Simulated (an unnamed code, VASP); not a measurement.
**As: VASP beside the unnamed code**

```
As
1.0
     1.87999    1.08541    3.32765
    -1.87999    1.08541    3.32765
     0.00000   -2.17082    3.32765
As
2
Direct
  0.76951 0.76951 0.76951
  0.23049 0.23049 0.23049
```

Alike in both runs: task single point; functional LDA; k mesh 3 × 3 × 3; occupations fermi-dirac, width 0.1 eV; no spin polarisation.

```csv
,VASP,unnamed code
version,VASP 6.6.1,unnamed code
potentials or method,"VASP PAW LDA potentials, release 64 (As), cutoff 500 eV","plane waves (420 eV) with PAW, scalar-relativistic"
valence electrons in the cell,10,30
```

The unnamed code gave:

* pressure (GPa): 1.2
* traceless stress, the component that is largest in VASP (GPa): -2.75

What did VASP give for the same quantities?

Pressure (GPa): 1.7; traceless stress, the component that is largest in VASP (GPa): -2.84.

LDA's correlation is that of Perdew and Zunger in VASP and of Perdew and Wang (1992) in the unnamed code. VASP's potentials hold 10 valence electrons a cell and the unnamed code's 30, so a difference there can come from the potentials and not from the codes.

The k mesh is coarse, so the values compare programs but aren't converged.

How long it took:

- unnamed code: 0.32 s of wall time on 2 threads of an Arm Neoverse V1, started by `dft run input.yaml --threads 2 --pin off --max-ram 5120MiB --backend cpu --events-out ev --progress --plain --runs-dir out`.

Each time is that of a single run on a host shared with other jobs, which can slow it. A run may also have computed things that aren't shown. The unnamed code was a development build.
